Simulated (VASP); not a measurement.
A run of VASP 6.6.1 is set up as follows.

File INCAR:

```
SYSTEM = C
PREC = Accurate
ENCUT = 600
EDIFF = 1E-6
ISMEAR = 0
SIGMA = 0.02
LREAL = .FALSE.
LASPH = .TRUE.
NELM = 120
ALGO = Normal
ISIF = 2
LWAVE = .FALSE.
LCHARG = .FALSE.
GGA = PE
NBANDS = 11
GGA_COMPAT = .FALSE.
```

KPOINTS

```
Automatic mesh
0
G
  18 18 18
  0 0 0
```

Contents of POSCAR:

```
C
1.0
    0.0000000000      1.7844383441      1.7844383441
    1.7844383441      0.0000000000      1.7844383441
    1.7844383441      1.7844383441      0.0000000000
C
2
Direct
    0.0000000000      0.0000000000      0.0000000000
    0.2500000000      0.2500000000      0.2500000000
```

Potentials or basis: VASP PAW PBE potentials, release 64 (C).

The run is started by

```console
$ cat potpaw_PBE.64/C/POTCAR > POTCAR
$ mpirun -np 1 vasp_std > vasp.out
```

Q: Estimate the band gap on the k mesh.

A: 4.14 eV (least direct gap 5.59 eV).

Q: Estimate the pressure.

A: 1.0 GPa.

A k mesh can miss the band edges.

The PBE single point behind this (2 atoms in its input) needed 20 s of wall time on one MPI rank of Intel Xeon 8481C. The host was shared with other jobs.
